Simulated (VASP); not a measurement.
# TiB3 (Pm-3m) in VASP: a series of runs

The runs below take TiB3 through relaxation of cell and atoms, single point, with PBE.

Program: VASP 6.6.1. These are calculated values, not measurements. Logs are shortened: lines on timing, memory, paths and dates and some standing lists are left out, and cuts for length are marked.

## Step 1: The cell of the first run

It takes space group Pm-3m (No. 221, cubic). Conventional cell: a = 3.213 Å, b = 3.213 Å, c = 3.213 Å, α = 90.00°, β = 90.00°, γ = 90.00°. Within 3.0 Å of Ti (site symmetry m-3m) lie 12 B at 2.27 Å. Within 3.0 Å of B (site symmetry 4/mmm) lie 4 Ti at 2.27 Å and 8 B at 2.27 Å.

## Step 2: Relaxation of cell and atoms, PBE

The input, INCAR:

```
PREC = Accurate
ENCUT = 500
EDIFF = 1E-7
ISMEAR = 0
SIGMA = 0.1
LREAL = F
LASPH = T
NELM = 120
ALGO = Normal
ISIF = 3
LWAVE = F
LCHARG = F
GGA = PE
IBRION = 2
NSW = 90
EDIFFG = -0.04
GGA_COMPAT = F
NELMIN = 4
```

The input, KPOINTS:

```
regular mesh
0
Gamma
  6 6 6
```

The input, POSCAR:

```
TiB3
1.0
    3.2134985723      0.0000000000      0.0000000000
    0.0000000000      3.2134985723      0.0000000000
    0.0000000000      0.0000000000      3.2134985723
Ti B
1 3
Direct
    0.0000000000      0.0000000000      0.0000000000
    0.0000000000      0.5000000000      0.5000000000
    0.5000000000      0.0000000000      0.5000000000
    0.5000000000      0.5000000000      0.0000000000
```

Potentials or basis: VASP PAW PBE potentials, release 64 (Ti_sv, B).

The run is started by

```
cat potpaw_PBE.64/Ti_sv/POTCAR potpaw_PBE.64/B/POTCAR > POTCAR
mpirun -np 1 vasp_std > vasp.out
```

OUTCAR:

```text
PREC = Accurate
   ENCUT = 500
   EDIFF = 1E-7
   ISMEAR = 0
   LREAL = F
   LASPH = T
   NELM = 120
   ISIF = 3
   GGA = PE
   IBRION = 2
   NSW = 90
   EDIFFG = -0.04
   NELMIN = 4

 ion  position               nearest neighbor table
   1  0.000  0.000  0.000-   2 2.27   3 2.27   4 2.27   2 2.27   3 2.27   2 2.27   4 2.27   2 2.27
                             3 2.27   4 2.27   3 2.27   4 2.27
   2  0.000  0.500  0.500-   1 2.27   1 2.27   1 2.27   1 2.27
   3  0.500  0.000  0.500-   1 2.27   1 2.27   1 2.27   1 2.27
   4  0.500  0.500  0.000-   1 2.27   1 2.27   1 2.27   1 2.27

  LATTYP: Found a simple cubic cell.
 ALAT       =     3.2134985723

  Lattice vectors:

 A1 = (   3.2134985723,   0.0000000000,   0.0000000000)
 A2 = (   0.0000000000,   3.2134985723,   0.0000000000)
 A3 = (   0.0000000000,   0.0000000000,   3.2134985723)

Analysis of symmetry for initial positions (statically):
=====================================================================
 Subroutine PRICEL returns:
 Original cell was already a primitive cell.

 Routine SETGRP: Setting up the symmetry group for a
 simple cubic supercell.

 Subroutine GETGRP returns: Found 48 space group operations
 (whereof 48 operations were pure point group operations)
 out of a pool of 48 trial point group operations.

The static configuration has the point symmetry O_h .

Analysis of symmetry for dynamics (positions and initial velocities):
=====================================================================
 Subroutine PRICEL returns:
 Original cell was already a primitive cell.

 Routine SETGRP: Setting up the symmetry group for a
 simple cubic supercell.

 Subroutine GETGRP returns: Found 48 space group operations
 (whereof 48 operations were pure point group operations)
 out of a pool of 48 trial point group operations.

The dynamic configuration has the point symmetry O_h .

 Subroutine INISYM returns: Found 48 space group operations
 (whereof 48 operations are pure point group operations),
 and found     1 'primitive' translations

----------------------------------------------------------------------------------------

                                     Primitive cell

  volume of cell :      33.1844

  direct lattice vectors                    reciprocal lattice vectors
     3.213498572  0.000000000  0.000000000     0.311187317  0.000000000  0.000000000
     0.000000000  3.213498572  0.000000000     0.000000000  0.311187317  0.000000000
     0.000000000  0.000000000  3.213498572     0.000000000  0.000000000  0.311187317

  length of vectors
     3.213498572  3.213498572  3.213498572     0.311187317  0.311187317  0.311187317

  position of ions in fractional coordinates (direct lattice)
     0.000000000  0.000000000  0.000000000
     0.000000000  0.500000000  0.500000000
     0.500000000  0.000000000  0.500000000
     0.500000000  0.500000000  0.000000000

  ion indices of the primitive-cell ions
   primitive index   ion index
                 1           1
                 2           2
                 3           3
                 4           4

----------------------------------------------------------------------------------------

 KPOINTS: regular mesh

Automatic generation of k-mesh.
 Grid dimensions read from file:
 generate k-points for:    6    6    6

 Generating k-lattice:

  Cartesian coordinates                     Fractional coordinates (reciprocal lattice)
     0.051864553  0.000000000  0.000000000     0.166666667  0.000000000  0.000000000
     0.000000000  0.051864553  0.000000000     0.000000000  0.166666667  0.000000000
     0.000000000  0.000000000  0.051864553     0.000000000  0.000000000  0.166666667

  Length of vectors
     0.051864553  0.051864553  0.051864553

  Shift w.r.t. Gamma in fractional coordinates (k-lattice)
     0.000000000  0.000000000  0.000000000

 Subroutine IBZKPT returns following result:
 ===========================================

 Found     20 irreducible k-points:

 Following reciprocal coordinates:
            Coordinates               Weight
  0.000000  0.000000  0.000000      1.000000
  0.166667  0.000000  0.000000      6.000000
  0.333333  0.000000  0.000000      6.000000
  0.500000  0.000000  0.000000      3.000000
  0.166667  0.166667  0.000000     12.000000
  0.333333  0.166667  0.000000     24.000000
[... 12 lines left out ...]
  0.500000  0.500000  0.333333      6.000000
  0.500000  0.500000  0.500000      1.000000
   k-points           NKPTS =     20   k-points in BZ     NKDIM =     20   number of bands    NBANDS=     14
   number of dos      NEDOS =    301   number of ions     NIONS =      4
   total plane-waves  NPLWV =  13824
   dimension x,y,z NGX =    24 NGY =   24 NGZ =   24
   dimension x,y,z NGXF=    48 NGYF=   48 NGZF=   48
   ions per type =               1   3
   NGX,Y,Z   is equivalent  to a cutoff of  12.42, 12.42, 12.42 a.u.
   NGXF,Y,Z  is equivalent  to a cutoff of  24.83, 24.83, 24.83 a.u.
 SYSTEM =  unknown system
   PREC   = accura    normal or accurate (medium, high low for compatibility)
   ISTART =      0    job   : 0-new  1-cont  2-samecut
   ICHARG =      2    charge: 1-file 2-atom 10-const
   ISPIN  =      1    spin polarized calculation?
   LNONCOLLINEAR =      F non collinear calculations
   LSORBIT =      F    spin-orbit coupling
   LASPH  =      T    aspherical Exc in radial PAW
   ENCUT  =  500.0 eV  36.75 Ry    6.06 a.u.   5.86  5.86  5.86*2*pi/ulx,y,z
   NELM   =    120;   NELMIN=  4; NELMDL= -5     # of ELM steps
   EDIFF  = 0.1E-06   stopping-criterion for ELM
   LREAL  =      F    real-space projection
   EDIFFG = -.4E-01   stopping-criterion for IOM
   NSW    =     90    number of steps for IOM
   IBRION =      2    ionic relax: 0-MD 1-quasi-New 2-CG
   NFREE  =      1    steps in history (QN), initial steepest desc. (CG)
   ISIF   =      3    stress and relaxation
   ISYM   =      2    0-nonsym 1-usesym 2-fastsym
   POTIM  = 0.5000    time-step for ionic-motion
   TEBEG  =    0.0;   TEEND  =   0.0 temperature during run
   PSTRESS=    0.0 pullay stress
   NELECT =      21.0000    total number of electrons
   NUPDOWN=      -1.0000    fix difference up-down
   EMIN   =  10.00;   EMAX   =-10.00  energy-range for DOS
   EFERMI =   0.00;   METHOD = LEGACY
   ISMEAR =     0;   SIGMA  =   0.10  broadening in eV -4-tet -1-fermi 0-gaus
   EFERMI_NEDOS =   21; number of points for ismear=-14 and -15
   IALGO  =     38    algorithm
   IMIX   =      4    mixing-type and parameters
     AMIX     =   0.40;   BMIX     =  1.00
     AMIX_MAG =   1.60;   BMIX_MAG =  1.00
  volume/ion in A,a.u.               =       8.30        55.98
  Fermi-wavevector in a.u.,A,eV,Ry     =   1.405518  2.656044 26.878058  1.975482
  Thomas-Fermi vector in A             =   2.527971
   LORBIT       =      0    0 simple, 1 ext, 2 COOP (PROOUT), +10 PAW based schemes
   GGA     = PE    functional components
   LHFCALC =     F    Hartree Fock is set to
   AEXX    =    0.0000 exact exchange contribution
   IVDW    =     0    specifies the selected vdW correction
   LEPSILON=     F    determine dielectric tensor
   LRPA    =     F    only Hartree local field effects (RPA)
 conjugate gradient relaxation of ions
 non-spin polarized calculation
 Gauss-broadening in eV      SIGMA  =   0.10
  energy-cutoff  :      500.00
  volume of cell :       33.18
 maximum number of plane-waves:       868
 NGX is ok and might be reduce to    24

--------------------------------------- Ionic step        1  -------------------------------------------

 number of electron      20.9999996 magnetization

 Free energy of the ion-electron system (eV)
  ---------------------------------------------------
  ext. energy  EPLUGINS =         0.00000000
  ---------------------------------------------------
  free energy    TOTEN  =       -27.09727137 eV

  energy without entropy =      -27.08728764  energy(sigma->0) =      -27.09227951

 E-fermi :   9.9390     XC(G=0): -12.6709

 val. band max:        9.9216495729   @ k =   0.3333   0.1667   0.0000
 cond. band min:       9.9641811007   @ k =   0.1667   0.1667   0.0000
 fundamental gap:      0.0425315277
 Fermi energy:         9.9389818705

 k-point     1 :       0.0000    0.0000    0.0000
  band No.  band energies     occupation
      1     -46.6978      2.00000
      2     -23.0124      2.00000
      3     -23.0124      2.00000
      4     -23.0124      2.00000
      5      -4.3565      2.00000
      6       5.4337      2.00000
      7       5.4337      2.00000
      8       6.0847      2.00000
      9       6.0847      2.00000
     10       6.0847      2.00000
     11      11.1138      0.00000
     12      11.1138      0.00000
     13      11.1138      0.00000
     14      13.6820      0.00000
[... 394 lines left out ...]
  energy  without entropy=      -27.0987544270  energy(sigma->0) =      -27.10348456

--------------------------------------- Ionic step        3  -------------------------------------------

 number of electron      20.9999997 magnetization

 Free energy of the ion-electron system (eV)
  ---------------------------------------------------
  ext. energy  EPLUGINS =         0.00000000
  ---------------------------------------------------
  free energy    TOTEN  =       -27.11834438 eV

  energy without entropy =      -27.10880732  energy(sigma->0) =      -27.11357585

 E-fermi :  10.3340     XC(G=0): -12.8093

 val. band max:       10.3267160629   @ k =   0.3333   0.1667   0.0000
 cond. band min:      10.3468813047   @ k =   0.1667   0.1667   0.0000
 fundamental gap:      0.0201652418
 Fermi energy:        10.3340258729

 k-point     1 :       0.0000    0.0000    0.0000
  band No.  band energies     occupation
      1     -46.2720      2.00000
      2     -22.5957      2.00000
      3     -22.5957      2.00000
      4     -22.5957      2.00000
      5      -4.2296      2.00000
      6       5.7063      2.00000
      7       5.7063      2.00000
      8       6.3568      2.00000
      9       6.3568      2.00000
     10       6.3568      2.00000
     11      11.5058      0.00000
     12      11.5058      0.00000
     13      11.5058      0.00000
     14      14.1116      0.00000
[... 352 lines left out ...]
  FREE ENERGIE OF THE ION-ELECTRON SYSTEM (eV)
  ---------------------------------------------------
  free  energy   TOTEN  =       -27.1183443757 eV

  energy  without entropy=      -27.1088073237  energy(sigma->0) =      -27.11357585

 reached required accuracy - stopping structural energy minimisation
```

Wall time 18 s (1 thread of Intel Xeon 8481C, shared host); peak memory 0.14 GiB.

Results:

* Free energy: -27.1183 eV
* Relaxed volume: 8.05 Å³/atom
* Relaxed cell: a = 3.182 Å, b = 3.182 Å, c = 3.182 Å, α = 90.00°, β = 90.00°, γ = 90.00°
* Space group after relaxing (to 0.1 Å): Pm-3m (No. 221)
* Energy gained by relaxing: 5.3 meV/atom
* Ionic steps: 3
* Pressure after relaxing: 0.0 GPa
* Band gap on the k mesh: zero (an odd number of electrons rules out a gap without spin polarisation)

The path:
```csv
step,energy change (eV),largest force (eV/Å),pressure (GPa),volume (Å³)
1,0.0000,0.0000,-6.68,33.18
2,-0.0109,0.0000,5.06,31.55
3,-0.0211,0.0000,-0.01,32.20
```

Final structure:
```
Ti B
1.0
     3.18150    0.00000    0.00000
     0.00000    3.18150    0.00000
     0.00000    0.00000    3.18150
Ti B
1 3
Direct
  0.00000 0.00000 0.00000
  0.00000 0.50000 0.50000
  0.50000 0.00000 0.50000
  0.50000 0.50000 0.00000
```

Levels at points of the mesh, in eV from the Fermi level:
```csv
k point,band 7,band 8,band 9,band 10,band 11,band 12,band 13,band 14
"(0.00, 0.00, 0.00)",-4.63,-3.98,-3.98,-3.98,1.17,1.17,1.17,3.78
"(0.50, 0.00, 0.00)",-4.46,-4.46,-3.95,0.62,0.62,0.76,1.43,1.80
"(0.50, 0.50, 0.00)",-7.94,-7.32,-2.78,-2.78,0.86,1.00,2.01,2.88
"(0.50, 0.50, 0.50)",-7.47,-7.47,-5.00,-5.00,-5.00,2.59,2.59,5.41
```

Caveat: an odd number of electrons without spin polarisation forces a metal; a magnetic or distorted state may lie lower.

## Step 3: Single point, PBE

This run uses another cell than the first one, of 8.05 Å³/atom.

The input, INCAR:

```
PREC = Accurate
ENCUT = 500
EDIFF = 1E-6
ISMEAR = 0
SIGMA = 0.1
LREAL = False
LASPH = True
NELM = 120
ALGO = Normal
ISIF = 2
LWAVE = False
LCHARG = False
GGA = PE
NBANDS = 18
GGA_COMPAT = False
```

The input, KPOINTS:

```
regular mesh
0
Gamma
  14 14 14
```

The input, POSCAR:

```
TiB3
1.0
    3.1816047343      0.0000000000      0.0000000000
    0.0000000000      3.1816047343      0.0000000000
    0.0000000000      0.0000000000      3.1815756457
Ti B
1 3
Direct
    0.0000000000      0.0000000000      0.0000000000
    0.0000000000      0.5000000000      0.5000000000
    0.5000000000      0.0000000000      0.5000000000
    0.5000000000      0.5000000000      0.0000000000
```

Potentials or basis: VASP PAW PBE potentials, release 64 (Ti_sv, B).

The run is started by

```
cat potpaw_PBE.64/Ti_sv/POTCAR potpaw_PBE.64/B/POTCAR > POTCAR
mpirun -np 1 vasp_std > vasp.out
```

Run time: 51 s. Hardware: 1 thread of Intel Xeon 8481C, shared host; peak memory 0.18 GiB.

Results (log left out):

* Free energy: -27.0997 eV
* Pressure: -0.1 GPa
* Band gap on the k mesh: zero (an odd number of electrons rules out a gap without spin polarisation)

Levels at points of the mesh, in eV from the Fermi level:
```csv
k point,band 8,band 9,band 10,band 11,band 12,band 13
"(0.00, 0.00, 0.00)",-4.07,-4.07,-4.07,1.10,1.10,1.10
"(0.50, 0.00, 0.00)",-4.55,-4.03,0.54,0.54,0.67,1.35
"(0.50, 0.50, 0.00)",-7.40,-2.86,-2.86,0.76,0.91,1.94
"(0.50, 0.50, 0.50)",-7.55,-5.08,-5.08,-5.08,2.51,2.51
```

Caveat: an odd number of electrons without spin polarisation forces a metal; a magnetic or distorted state may lie lower.

The gap in the log of VASP goes by the Fermi energy; the results here count the filled bands.